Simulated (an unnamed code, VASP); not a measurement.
**One calculation of Zn3O, two programs**

```
Zn O
1.0
     7.70564    0.00000    0.00000
    -3.85282    6.67328    0.00000
     0.00000    0.00000    2.75050
Zn O
6 2
Direct
  0.21448 0.42895 0.25000
  0.57105 0.78552 0.25000
  0.21448 0.78552 0.25000
  0.78552 0.57105 0.75000
  0.42895 0.21448 0.75000
  0.78552 0.21448 0.75000
  0.33333 0.66667 0.75000
  0.66667 0.33333 0.25000
```

Change from the starting cell: species swapped into the TbI3 type (P6_3/mmc, No. 194).

Alike in both runs: task relaxation of cell and atoms; functional PBE; k mesh 3 × 3 × 6; occupations gaussian, width 0.2 eV; no spin polarisation.

```csv
,VASP,unnamed code
version,VASP 6.6.1,unnamed code
potentials or method,"VASP PAW PBE potentials, release 64 (Zn, O), cutoff 600 eV","scalar-relativistic, plane waves, PAW"
valence electrons in the cell,84,84
```

```tsv
	VASP	unnamed code	unnamed code less VASP
gap on the k mesh at the Fermi level, each at its own relaxed structure (eV)	none	none	-
relaxed volume (Å³/atom)	14.53	14.57	+0.034
relaxed cell length with the largest relative difference (Å)	7.091	7.100	+0.0090
```

A gap of «none» marks a metal or a gap that the smearing closes.

The k mesh is coarse, so the values compare programs but aren't converged. Noted on VASP's run: the volume moved by over 15 %.

Time and hardware:

|  | VASP | unnamed code |
| --- | --- | --- |
| wall time | not given | 80 s |
| run on | 1 core | 1 thread |
| processor | Intel Xeon 6975P-C | Intel Xeon at 2.5 GHz (Skylake/Cascade Lake) |
| launch command | `mpirun -np 1 vasp_std > vasp.out` | `dft run input.yaml --threads 1 --pin off --max-ram 2560MiB --backend cpu --events-out ev --progress --plain --runs-dir out` |

Each run was timed once on a host shared with other jobs, which can slow it. The unnamed code's time covers its whole relaxation, of 6 steps. The unnamed code was a development build.
